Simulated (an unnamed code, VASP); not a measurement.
ZnO: VASP beside the unnamed code

```
Zn O
1.0
     3.20950    0.00000    0.00000
    -1.60475    2.77951    0.00000
     0.00000    0.00000    5.29242
Zn O
2 2
Direct
  0.33333 0.66667 0.00384
  0.66667 0.33333 0.50384
  0.33333 0.66667 0.37816
  0.66667 0.33333 0.87816
```

Change from the starting cell: strained cell.

Alike in both runs: task relaxation of the atoms; functional PBEsol; k mesh 9 × 9 × 4; occupations gaussian, width 0.02 eV; no spin polarisation.

|  | VASP | unnamed code |
| --- | --- | --- |
| version | VASP 6.6.1 | unnamed code |
| potentials or method | VASP PAW PBE potentials, release 64 (Zn, O) | scalar-relativistic, plane waves, PAW |
| plane-wave cutoff (eV) | 520 | 420 |
| valence electrons in the cell | 36 | 36 |

The unnamed code gave:

```
gap on the k mesh at the Fermi level, each at its own relaxed structure (eV) : 0.67
```

Problem. What did VASP give for the same quantities?

Solution. gap on the k mesh at the Fermi level, each at its own relaxed structure (eV): 0.66.

VASP's potentials were made for PBE, not for PBEsol. The unnamed code's warnings: stress scf threshold loose.

Run times:

- unnamed code: 1.9 s of wall time on 8 threads of an Intel Xeon Platinum 8488C (Sapphire Rapids), started by `dft run input.yaml --threads 8 --pin off --max-ram 22528MiB --backend cpu --events-out ev --progress --plain --runs-dir out`.

Each time is that of a single run on a host shared with other jobs, which can slow it. The unnamed code's time covers its whole relaxation, of 4 steps. The unnamed code was a development build. These times show the scale of the cost.
